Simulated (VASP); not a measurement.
Runs of VASP 6.6.1 on SiS3. The structure is that of space group Fm-3m (No. 225), or close to it. The cells are those of the table. 

```csv
task,cell,k mesh,gap on the mesh (eV),pressure (GPa),relaxed volume (Å³/atom)
single point,"a = 4.447 Å, angles 60.0°, 4 atoms",6 × 6 × 6,none,-0.1,-
relaxation of cell and atoms,"relaxed from a = 5.014 Å, angles 60.0°, 4 atoms",4 × 4 × 4,none,0.1,15.97
relaxation of cell and atoms,"relaxed from a = 4.490 Å, angles 60.0°, 4 atoms",6 × 6 × 6,none,0.2,15.49
single point,"a = 4.490 Å, angles 60.0°, 4 atoms",4 × 4 × 4,none,-0.1,-
single point,"a = 4.442 Å, angles 60.0°, 4 atoms",12 × 12 × 12,none,-0.1,-
single point,"a = 5.014 Å, angles 60.0°, 4 atoms",4 × 4 × 4,none,(a),-
```

Alike in all rows: level PBE; potentials or basis VASP PAW PBE potentials, release 64 (Si, S); no spin polarisation; cutoff (eV) 500; smearing gaussian 0.1 eV.

Problem. Fill in the values left out.

Solution. (a) -12.3.

Caveats: some runs use coarse meshes; the volume moved by over 15 % at a fixed basis, so the end points are rough (some runs).

A gap of «none» marks levels without a gap at the run's occupations.

Wall-clock times with 4 atoms in the input: PBE single point (4 runs), 7.4 to 26 s each; PBE cell relaxation (2 runs), 18 to 41 s each. They ran on one MPI rank of Intel Xeon 6975P-C (Granite Rapids). Launch command: `mpirun -np 1 vasp_std > vasp.out`. The times give a sense of scale, and aren't a controlled comparison. The hosts were shared, so the times are rough.
